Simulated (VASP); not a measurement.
# Cd3Hg2O5 (C2/m) in VASP: single point with PBE

Aim: the single point of Cd3Hg2O5 with PBE.

Program: VASP 6.6.1. These are calculated values, not measurements. Logs are shortened: lines on timing, memory, paths and dates and some standing lists are left out, and cuts for length are marked.

## 1. The cell of the first run

The structure is monoclinic, space group C2/m (No. 12). Conventional cell: a = 6.087 Å, b = 3.516 Å, c = 15.246 Å, α = 90.00°, β = 90.31°, γ = 90.00°. Within 3.1 Å of Cd (site symmetry m) lie 6 O at 2.33 to 2.43 Å. Cd (site symmetry 2/m) has 6 O at 2.34 Å within 3.1 Å. Within 2.6 Å of Hg (site symmetry m) lie 2 O at 1.99 Å. Within 3.3 Å of O (site symmetry 2/m) lie 6 Cd at 2.42 to 2.43 Å and 6 O at 3.20 Å. O (site symmetry m) has 1 Hg at 1.99 Å and 3 Cd at 2.33 Å within 2.6 Å. Within 2.6 Å of O (site symmetry m) lie 1 Hg at 1.99 Å and 3 Cd at 2.34 Å.

## 2. Single point, PBE

INCAR

```
ALGO = Normal ; EDIFF = 1E-6
ENCUT = 600 ; GGA = PE
GGA_COMPAT = F ; ISIF = 2
ISMEAR = 0 ; LASPH = T
LCHARG = F ; LREAL = F
LWAVE = F ; NBANDS = 56
NELM = 120 ; PREC = Accurate
SIGMA = 0.2
```

KPOINTS

```
k-points
0
Gamma
  8 8 2
```

POSCAR

```
Cd3Hg2O5
1.0
   -3.0429089613      1.7578125913     -0.0578362849
   -3.0429089613     -1.7578125913     -0.0578362849
   -0.3721422064      0.0000000000     15.2418109280
Cd Hg O
3 2 5
Direct
    0.1655755220      0.1655755220      0.5870731834
    0.8344244780      0.8344244780      0.4129268166
    0.5000000000      0.5000000000      1.0000000000
    0.1672220491      0.1672220491      0.2067221073
    0.8327779509      0.8327779509      0.7932778927
    0.5000000000      0.5000000000      0.5000000000
    0.1687866891      0.1687866891      0.3375542458
    0.1657310292      0.1657310292      0.0760067781
    0.8342689708      0.8342689708      0.9239932219
    0.8312133109      0.8312133109      0.6624457542
```

Potentials or basis: VASP PAW PBE potentials, release 64 (Cd, Hg, O).

Launch:

```sh
cat potpaw_PBE.64/Cd/POTCAR potpaw_PBE.64/Hg/POTCAR potpaw_PBE.64/O/POTCAR > POTCAR
mpirun -np 1 vasp_std > vasp.out
```

OUTCAR:

```text
EDIFF = 1E-6
   ENCUT = 600
   GGA = PE
   ISIF = 2
   ISMEAR = 0
   LASPH = T
   LREAL = F
   NELM = 120
   PREC = Accurate

 ion  position               nearest neighbor table
   1  0.166  0.166  0.587-  10 2.33  10 2.33  10 2.33   6 2.42   6 2.43   6 2.43   2 3.34   2 3.34
                             2 3.34   5 3.73   5 3.75   5 3.75
   2  0.834  0.834  0.413-   7 2.33   7 2.33   7 2.33   6 2.42   6 2.43   6 2.43   1 3.34   1 3.34
                             1 3.34   4 3.73   4 3.75   4 3.75
   3  0.500  0.500  0.000-   8 2.34   9 2.34   8 2.34   8 2.34   9 2.34   9 2.34   4 3.74   5 3.74
                             5 3.75   4 3.75   5 3.75   4 3.75
   4  0.167  0.167  0.207-   8 1.99   7 1.99   2 3.73   3 3.74   2 3.75   2 3.75   3 3.75   3 3.75

   5  0.833  0.833  0.793-   9 1.99  10 1.99   1 3.73   3 3.74   1 3.75   1 3.75   3 3.75   3 3.75

   6  0.500  0.500  0.500-   1 2.42   2 2.42   1 2.43   1 2.43   2 2.43   2 2.43
   7  0.169  0.169  0.338-   4 1.99   2 2.33   2 2.33   2 2.33
   8  0.166  0.166  0.076-   4 1.99   3 2.34   3 2.34   3 2.34
   9  0.834  0.834  0.924-   5 1.99   3 2.34   3 2.34   3 2.34
  10  0.831  0.831  0.662-   5 1.99   1 2.33   1 2.33   1 2.33

  LATTYP: Found a base centered monoclinic cell.
 ALAT       =     6.0869171122
 B/A-ratio  =     0.5775707337
 C/A-ratio  =     2.5047742658
 COS(beta)  =    -0.0054063846

  Lattice vectors:

 A1 = (   3.0429089613,  -1.7578125913,   0.0578362849)
 A2 = (   3.0429089613,   1.7578125913,   0.0578362849)
 A3 = (  -0.3721422064,   0.0000000000,  15.2418109280)

Analysis of symmetry for initial positions (statically):
=====================================================================
 Subroutine PRICEL returns:
 Original cell was already a primitive cell.

 Routine SETGRP: Setting up the symmetry group for a
 base centered monoclinic supercell.

 Subroutine GETGRP returns: Found  4 space group operations
 (whereof  4 operations were pure point group operations)
 out of a pool of  4 trial point group operations.

The static configuration has the point symmetry C_2h.

Analysis of symmetry for dynamics (positions and initial velocities):
=====================================================================
 Subroutine PRICEL returns:
 Original cell was already a primitive cell.

 Routine SETGRP: Setting up the symmetry group for a
 base centered monoclinic supercell.

 Subroutine GETGRP returns: Found  4 space group operations
 (whereof  4 operations were pure point group operations)
 out of a pool of  4 trial point group operations.

[... 125 lines left out ...]
   TEBEG  =    0.0;   TEEND  =   0.0 temperature during run
   PSTRESS=    0.0 pullay stress
   NELECT =      90.0000    total number of electrons
   NUPDOWN=      -1.0000    fix difference up-down
   EMIN   =  10.00;   EMAX   =-10.00  energy-range for DOS
   EFERMI =   0.00;   METHOD = LEGACY
   ISMEAR =     0;   SIGMA  =   0.20  broadening in eV -4-tet -1-fermi 0-gaus
   EFERMI_NEDOS =   21; number of points for ismear=-14 and -15
   IALGO  =     38    algorithm
   IMIX   =      4    mixing-type and parameters
     AMIX     =   0.40;   BMIX     =  1.00
     AMIX_MAG =   1.60;   BMIX_MAG =  1.00
  volume/ion in A,a.u.               =      16.31       110.08
  Fermi-wavevector in a.u.,A,eV,Ry     =   1.342700  2.537336 24.529189  1.802845
  Thomas-Fermi vector in A             =   2.470833
   LORBIT       =      0    0 simple, 1 ext, 2 COOP (PROOUT), +10 PAW based schemes
   GGA     = PE    functional components
   LHFCALC =     F    Hartree Fock is set to
   AEXX    =    0.0000 exact exchange contribution
   IVDW    =     0    specifies the selected vdW correction
   LEPSILON=     F    determine dielectric tensor
   LRPA    =     F    only Hartree local field effects (RPA)
 non-spin polarized calculation
 Gauss-broadening in eV      SIGMA  =   0.20
  energy-cutoff  :      600.00
  volume of cell :      163.13
 maximum number of plane-waves:      5475
   NGX = 13   NGY = 13   NGZ = 61

 number of electron      89.9999988 magnetization

 Free energy of the ion-electron system (eV)
  ---------------------------------------------------
  ext. energy  EPLUGINS =         0.00000000
  ---------------------------------------------------
  free energy    TOTEN  =       -34.83347582 eV

  energy without entropy =      -34.82824269  energy(sigma->0) =      -34.83085925

 E-fermi :   1.2076     XC(G=0): -10.3748

 val. band max:        1.0306881564   @ k =   0.0000   0.0000   0.0000
 cond. band min:       1.5342549755   @ k =   0.0000   0.0000   0.5000
 fundamental gap:      0.5035668191
 Fermi energy:         1.2075913014

 k-point     1 :       0.0000    0.0000    0.0000
  band No.  band energies     occupation
      1     -16.6720      2.00000
      2     -16.4590      2.00000
      3     -16.2019      2.00000
      4     -15.8890      2.00000
      5     -15.1994      2.00000
      6      -6.8821      2.00000
[... 1405 lines left out ...]
     55       9.4478      0.00000
     56      10.6989      0.00000

 [... further k-points ...]

------------------------ aborting loop because EDIFF is reached ----------------------------------------

  FORCE on cell =-STRESS in cart. coord.  units (eV):
  Direction    XX          YY          ZZ          XY          YZ          ZX
  --------------------------------------------------------------------------------------
  -------------------------------------------------------------------------------------
  Total        0.5242504      0.5222410      2.9971818      0.0000000      0.0000000     -0.0511839
  in kB        5.1489631      5.1292269     29.4370354      0.0000000      0.0000000     -0.5027064
  external PRESSURE =      13.2384085 kB  Pullay stress =       0.0000000 kB

 VOLUME and BASIS-vectors are now :
 -----------------------------------------------------------------------------
  energy-cutoff  :      600.00
  volume of cell :      163.13
      direct lattice vectors                 reciprocal lattice vectors
    -3.042908961  1.757812591 -0.057836285    -0.164240232  0.284444430 -0.004010070
    -3.042908961 -1.757812591 -0.057836285    -0.164240232 -0.284444430 -0.004010070
    -0.372142206  0.000000000 15.241810928    -0.001246446  0.000000000  0.065578569

 POSITION                                       TOTAL-FORCE (eV/Angst)
 -----------------------------------------------------------------------------------
     -1.22614      0.00000      8.92891        -0.000390     -0.000000     -0.008675
     -5.23182      0.00000      6.19723         0.000390     -0.000000      0.008675
     -3.04291      0.00000     -0.05784         0.000000      0.000000     -0.000000
     -1.09461      0.00000      3.13148        -0.000787     -0.000000     -0.001928
     -5.36335      0.00000     11.99466         0.000787     -0.000000      0.001928
     -3.22898      0.00000      7.56307         0.000000     -0.000000     -0.000000
     -1.15282      0.00000      5.12541        -0.007380     -0.000000      0.271024
     -1.03689      0.00000      1.13931         0.009266     -0.000000     -0.266467
     -5.42107      0.00000     13.98683        -0.009266     -0.000000      0.266467
     -5.30514      0.00000     10.00072         0.007380     -0.000000     -0.271024
 -----------------------------------------------------------------------------------
    total drift:                               -0.000000      0.000000      0.000000

  FREE ENERGIE OF THE ION-ELECTRON SYSTEM (eV)
  ---------------------------------------------------
  free  energy   TOTEN  =       -34.8334758205 eV

  energy  without entropy=      -34.8282426861  energy(sigma->0) =      -34.83085925
```

It took 13 min on 1 thread of Oxide Virtual Turin-like, shared host; peak memory 0.53 GiB.

What came out:

* Free energy: -34.8335 eV
* Pressure: 1.3 GPa
* Largest force: 0.271 eV/Å
* Band gap on the k mesh: 0.06 eV (least direct gap 0.14 eV)

Forces on the atoms (eV/Å):
```
Cd   0.000  0.000 -0.009
Cd   0.000  0.000  0.009
Cd   0.000  0.000  0.000
Hg  -0.001  0.000 -0.002
Hg   0.001  0.000  0.002
O    0.000  0.000  0.000
O   -0.007  0.000  0.271
O    0.009  0.000 -0.266
O   -0.009  0.000  0.266
O    0.007  0.000 -0.271
```

Stress tensor (GPa, compression positive):
```
 0.51  0.00 -0.05
 0.00  0.51  0.00
-0.05  0.00  2.94
```

Caveat: the smearing spreads over this small gap; spin-orbit coupling is left out, which moves the levels of the heavy elements.

The gap in the log of VASP goes by the Fermi energy; the results here count the filled bands.